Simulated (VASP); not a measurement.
**AgCl: electric field gradients with PBE**

AgCl:

```
Ag Cl
1.0
     1.88962   -5.61216    0.00000
     1.88962    5.61216    0.00000
     0.00000    0.00000    3.92404
Ag Cl
2 2
Direct
  0.39656 0.60344 0.75000
  0.60344 0.39656 0.25000
  0.86545 0.13455 0.25000
  0.13455 0.86545 0.75000
```

This cell differs from its parent crystal: equal xx and yy strain of +1 %.

| Item | Value |
| --- | --- |
| Program | VASP 6.6.1 |
| Task | electric field gradients |
| Functional | PBE |
| Potentials or basis | VASP PAW PBE potentials, release 64 (Ag, Cl) |
| Cutoff | 520 eV |
| k mesh | 9 × 9 × 8 |
| Occupations | fermi-dirac, width 0.03 eV |
| Spin | no spin polarisation |
| Dipole correction | no |
| Further INCAR settings | ALGO = Normal; EDIFF = 1e-08; NBANDS = 26 |

- Pressure: 0.6 GPa
- Largest force: 0.026 eV/Å
- Band gap on the k mesh: 0.49 eV (least direct gap 1.94 eV)
- Largest electric field gradient by atom: Ag +52.0; Cl -55.9 V/Å²

Forces on the atoms (eV/Å):
```
Ag   0.000  0.026  0.000
Ag   0.000 -0.026  0.000
Cl   0.000 -0.008  0.000
Cl   0.000  0.008  0.000
```

Stress tensor (GPa, compression positive):
```
0.36 0.00 0.00
0.00 0.88 0.00
0.00 0.00 0.47
```

Levels at points of the mesh, in eV from the valence-band top:
```tsv
k point	band 16	band 17	band 18	band 19	band 20	band 21
(0.00, 0.00, 0.00)	-1.70	-1.60	-1.45	0.49	3.18	7.63
(0.00, 0.00, 0.50)	-1.25	-0.07	-0.07	4.34	4.34	6.80
```

Electric field gradients, principal values (V/Å²):
```
atom    least   middle  greatest (by size)
1 Ag  -24.176  -27.862              52.038
2 Ag  -24.176  -27.862              52.038
3 Cl   18.565   37.379             -55.944
4 Cl   18.565   37.379             -55.944
```

Run time: 5.6 min on 1 thread of Intel(R) Xeon(R) Platinum 8375C CPU @ 2.90GHz (Ice Lake), with other jobs on the host, peak memory 0.39 GiB.

Caveat: the cell differs from its parent crystal (equal xx and yy strain of +1 %); semilocal functionals underestimate gaps, and a narrow one can read as zero; without QUAD_EFG the Cq values of the log hold for a quadrupole moment of 1 mb, not for the nuclei. A k mesh can miss the band edges.
